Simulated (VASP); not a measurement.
# CoO (rocksalt type) (Fm-3m) in VASP: notebook, part 2 of 2

VASP 6.6.1.

**5. Single point, PBE, collinear spin, ferromagnetic start (volume scaled by 1.02)**

The input, INCAR:

```
SYSTEM = CoO
  PREC = Accurate
  ENCUT = 520
  EDIFF = 1E-6
  ISMEAR = -1
  SIGMA = 0.08
  LREAL = .False.
  LASPH = .True.
  NELM = 150
  ALGO = Normal
  ISIF = 2
  LWAVE = .False.
  LCHARG = .True.
  ISPIN = 2
  MAGMOM = 2 0
  LORBIT = 11
  LMAXMIX = 4
  GGA = PE
  LELF = .True.
  LVHAR = .True.
  NBANDS = 18
```

The input, KPOINTS:

```
Automatic mesh
0
Gamma
  13 13 13
  0 0 0
```

The input, POSCAR:

```
CoO
1.0
    0.0000000000      2.1378424854      2.1378424854
    2.1378424854      0.0000000000      2.1378424854
    2.1378424854      2.1378424854      0.0000000000
Co O
1 1
Direct
    0.0000000000      0.0000000000      0.0000000000
    0.5000000000      0.5000000000      0.5000000000
```

Potentials or basis: VASP PAW PBE potentials, release 64 (Co, O).

Command:

```bash
$ cat potpaw_PBE.64/Co/POTCAR potpaw_PBE.64/O/POTCAR > POTCAR
$ mpirun -np 1 vasp_std > vasp.out
```

OUTCAR:

```text
SYSTEM = CoO
   PREC = Accurate
   ENCUT = 520
   EDIFF = 1E-6
   ISMEAR = -1
   LREAL = .False.
   LASPH = .True.
   NELM = 150
   ISIF = 2
   ISPIN = 2
   LORBIT = 11
   GGA = PE

 ion  position               nearest neighbor table
   1  0.000  0.000  0.000-   2 2.14   2 2.14   2 2.14   2 2.14   2 2.14   2 2.14
   2  0.500  0.500  0.500-   1 2.14   1 2.14   1 2.14   1 2.14   1 2.14   1 2.14

  LATTYP: Found a face centered cubic cell.
 ALAT       =     4.2756849708

  Lattice vectors:

 A1 = (   0.0000000000,   2.1378424854,   2.1378424854)
 A2 = (   2.1378424854,   0.0000000000,   2.1378424854)
 A3 = (   2.1378424854,   2.1378424854,   0.0000000000)

Analysis of symmetry for initial positions (statically):
=====================================================================
 Subroutine PRICEL returns:
 Original cell was already a primitive cell.

 Routine SETGRP: Setting up the symmetry group for a
 face centered cubic supercell.

 Subroutine GETGRP returns: Found 48 space group operations
 (whereof 48 operations were pure point group operations)
[... 695 lines left out ...]
  band No.  band energies     occupation
      1     -11.8463      1.00000
      2       5.2287      1.00000
      3       5.2287      1.00000
      4       5.2287      1.00000
      5       6.6749      1.00000
      6       6.6750      1.00000
[... 493 lines left out ...]
     17      34.7535      0.00000
     18      36.4450      0.00000

 [... further k-points ...]
[... 5 lines left out ...]
  --------------------------------------------------------------------------------------
  -------------------------------------------------------------------------------------
  Total       -0.4505059     -0.4505059     -0.4505059     -0.0000000     -0.0000000     -0.0000000
  in kB      -36.9363492    -36.9363492    -36.9363492     -0.0000000     -0.0000000     -0.0000000
  external PRESSURE =     -36.9363492 kB  Pullay stress =       0.0000000 kB

 VOLUME and BASIS-vectors are now :
 -----------------------------------------------------------------------------
  energy-cutoff  :      520.00
  volume of cell :       19.54
      direct lattice vectors                 reciprocal lattice vectors
     0.000000000  2.137842485  2.137842485    -0.233880655  0.233880655  0.233880655
     2.137842485  0.000000000  2.137842485     0.233880655 -0.233880655  0.233880655
     2.137842485  2.137842485  0.000000000     0.233880655  0.233880655 -0.233880655

 POSITION                                       TOTAL-FORCE (eV/Angst)
 -----------------------------------------------------------------------------------
      0.00000      0.00000      0.00000        -0.000000     -0.000000     -0.000000
      2.13784      2.13784      2.13784         0.000000      0.000000      0.000000
 -----------------------------------------------------------------------------------
    total drift:                                0.000000     -0.000000     -0.000000

  FREE ENERGIE OF THE ION-ELECTRON SYSTEM (eV)
  ---------------------------------------------------
  free  energy   TOTEN  =       -13.0851267848 eV

  energy  without entropy=      -13.0027035928  energy(sigma->0) =      -13.04391519

 total charge

# of ion       s       p       d       tot
------------------------------------------
    1        0.291   0.348   7.137   7.776
    2        1.556   3.417   0.000   4.973
--------------------------------------------------
tot          1.847   3.766   7.137  12.750

 magnetization (x)

# of ion       s       p       d       tot
------------------------------------------
    1        0.020   0.017   2.511   2.549
    2        0.028   0.262   0.000   0.290
--------------------------------------------------
tot          0.048   0.280   2.511   2.839
```

OSZICAR:

```text
N       E                     dE             d eps       ncg     rms          rms(c)
DAV:   1     0.774498846311E+02    0.77450E+02   -0.65527E+03  6320   0.949E+02
DAV:   2    -0.106606462672E+02   -0.88111E+02   -0.76042E+02  6402   0.221E+02
DAV:   3    -0.154463392062E+02   -0.47857E+01   -0.46552E+01  7120   0.548E+01
DAV:   4    -0.154949256620E+02   -0.48586E-01   -0.48546E-01  7390   0.529E+00
DAV:   5    -0.154960145138E+02   -0.10889E-02   -0.10887E-02  7534   0.783E-01    0.163E+01
DAV:   6    -0.144287213109E+02    0.10673E+01   -0.16838E+01  7748   0.603E+01    0.203E+01
DAV:   7    -0.132091869484E+02    0.12195E+01   -0.76754E+00  7566   0.480E+01    0.808E+00
DAV:   8    -0.131042058481E+02    0.10498E+00   -0.40993E-01  8526   0.982E+00    0.409E+00
DAV:   9    -0.131076122248E+02   -0.34064E-02   -0.28137E-01  8852   0.892E+00    0.291E+00
DAV:  10    -0.130870095125E+02    0.20603E-01   -0.95912E-02  8900   0.585E+00    0.584E-01
DAV:  11    -0.130852796411E+02    0.17299E-02   -0.21637E-02  8416   0.202E+00    0.325E-01
DAV:  12    -0.130851139685E+02    0.16567E-03   -0.21969E-03  8780   0.668E-01    0.449E-02
DAV:  13    -0.130851349740E+02   -0.21006E-04   -0.11970E-04  7130   0.984E-02    0.553E-02
DAV:  14    -0.130851254194E+02    0.95546E-05   -0.55341E-06  7600   0.210E-02    0.204E-02
DAV:  15    -0.130851266592E+02   -0.12398E-05   -0.32120E-06  7442   0.350E-02    0.885E-03
DAV:  16    -0.130851267848E+02   -0.12558E-06   -0.24688E-06  4718   0.234E-02
   1 F= -.13085127E+02 E0= -.13043915E+02  d E =-.824232E-01  mag=     2.8906
```

stdout:

```text
POSCAR found type information on POSCAR CoO
 POSCAR found :  2 types and       2 ions
 scaLAPACK will be used
 LDA part: xc-table for (Slater+PW92), standard interpolation
 POSCAR, INCAR and KPOINTS ok, starting setup
 FFT: planning ... GRIDC
 FFT: planning ... GRID_SOFT
 FFT: planning ... GRID
 WAVECAR not read
 entering main loop
```

Wall time 31 s (1 thread of Intel Xeon 6975P-C (Granite Rapids), shared host); peak memory 0.18 GiB.

Results:

- Free energy: -13.0851 eV
- Pressure: -3.7 GPa
- Net moment: 2.89 μB per cell
- Site moments: Co +2.55; O +0.29 μB
- Valence electrons inside the program's atomic spheres: Co 7.78; O 4.97

Caveat: a cell with one magnetic atom can't hold antiferromagnetic order, which such compounds often take; semilocal functionals often make such compounds metallic where correlation or magnetic order opens a gap, which also shifts bond lengths.

**6. Overview**

| cell | gap on the mesh (eV) | pressure (GPa) | moment (μB) |
| --- | --- | --- | --- |
| a = 2.963 Å, angles 60.0°, 2 atoms | none | 6.3 | 2.68 |
| a = 2.983 Å, angles 60.0°, 2 atoms | none | 2.7 | 2.77 |
| a = 3.003 Å, angles 60.0°, 2 atoms | none | -0.5 | 2.84 |
| a = 3.023 Å, angles 60.0°, 2 atoms | none | -3.7 | 2.89 |

Alike in all rows: task single point; level PBE; potentials or basis VASP PAW PBE potentials, release 64 (Co, O); spin collinear, ferromagnetic start; k mesh 13 × 13 × 13; cutoff (eV) 520; smearing fermi-dirac 0.08 eV.

Caveats: a cell with one magnetic atom can't hold antiferromagnetic order, which such compounds often take; semilocal functionals often make such compounds metallic where correlation or magnetic order opens a gap, which also shifts bond lengths.

Absolute energies hang on the potentials; compare differences alone.
